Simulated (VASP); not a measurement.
Write the native input for VASP 6.6.1 that does the following.

```yaml
Task: single point
Functional: PBE
Potentials_or_basis: VASP PAW PBE potentials, release 64 (S, Sr_sv, Ni)
Cutoff: 600 eV
k_mesh: 9 × 9 × 9
Occupations: gaussian, width 0.0172 eV
Spin: no spin polarisation
Dipole_correction: no
Further_INCAR_settings: ALGO = Normal; EDIFF = 1e-06; NBANDS = 29
```

The structure of SrNi2S2 lies in POSCAR:

```
SrNi2S2
1.0
    0.0000000000      3.7075550000      0.0000000000
    3.7075550000      0.0000000000      0.0000000000
    1.8537780000      1.8537780000     -6.2733090000
S Sr Ni
2 1 2
Direct
    0.3600000000      0.3600000000      0.2800000000
    0.6400000000      0.6400000000      0.7200000000
    0.0000000000      0.0000000000      0.0000000000
    0.7500000000      0.2500000000      0.5000000000
    0.2500000000      0.7500000000      0.5000000000
```

The input as run:

INCAR

```
  ALGO = Normal
  EDIFF = 1E-6
  ENCUT = 600
  GGA = PE
  GGA_COMPAT = F
  ISIF = 2
  ISMEAR = 0
  LASPH = T
  LCHARG = F
  LREAL = F
  LWAVE = F
  NBANDS = 29
  NELM = 120
  PREC = Accurate
  SIGMA = 0.0172
```

KPOINTS

```
k-points
0
Gamma
  9 9 9
```

Potentials or basis: VASP PAW PBE potentials, release 64 (S, Sr_sv, Ni).

Launch:

```sh
$ cat potpaw_PBE.64/S/POTCAR potpaw_PBE.64/Sr_sv/POTCAR potpaw_PBE.64/Ni/POTCAR > POTCAR
$ mpirun -np 1 vasp_std > vasp.out
```

Results of the run:

```yaml
Pressure: -1.5 GPa
Largest_force: 0.276 eV/Å
Band_gap_on_the_k_mesh: zero (bands 21 and 22 overlap by 0.61 eV)
```

Caveat: the stress differs along the axes, from -7 to 1 GPa; the run has no spin polarisation.

Run time: 7.5 min on 1 thread of Intel Xeon 8259CL, on a shared host, peak memory 0.37 GiB.
